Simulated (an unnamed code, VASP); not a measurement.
Two plane-wave programs on PdRh2

```
CELL_PARAMETERS angstrom
0.00000 2.95391 2.95391
2.95391 0.00000 2.95391
2.95391 2.95391 0.00000
ATOMIC_POSITIONS crystal
Pd 0.00000 0.00000 0.00000
Rh 0.25000 0.25000 0.25000
Rh 0.75000 0.75000 0.75000
```

Alike in both runs: functional PBE; k mesh 6 × 6 × 6; occupations gaussian, width 0.1 eV; no spin polarisation.

The unnamed code relaxed the structure, and its values are those at the end. VASP's run is a single point on that final structure, the one shown.

|  | VASP | unnamed code |
| --- | --- | --- |
| version | VASP 6.6.1 | unnamed code |
| potentials or method | VASP PAW PBE potentials, release 64 (Pd, Rh_pv) | scalar-relativistic, plane waves, PAW |
| plane-wave cutoff (eV) | 520 | 420 |
| valence electrons in the cell | 40 | 52 |

|  | VASP | unnamed code | unnamed code less VASP |
| --- | --- | --- | --- |
| gap on the k mesh at the Fermi level (eV) | none | none | - |
| pressure (GPa) | 0.0 | 0.1 | +0.17 |

A gap of «none» marks a metal or a gap that the smearing closes. VASP's potentials hold 40 valence electrons a cell and the unnamed code's 52, so a difference there can come from the potentials and not from the codes.

How long it took:

- unnamed code: 13 s of wall time on 1 thread of an Arm Neoverse V1, started by `dft run input.yaml --threads 1 --pin off --max-ram 2560MiB --backend cpu --events-out ev --progress --plain --runs-dir out`.

Each time is that of a single run on a shared host, so it is rough. The unnamed code's time covers its whole relaxation, of 8 steps. The unnamed code was a development build. These times show the scale of the cost.
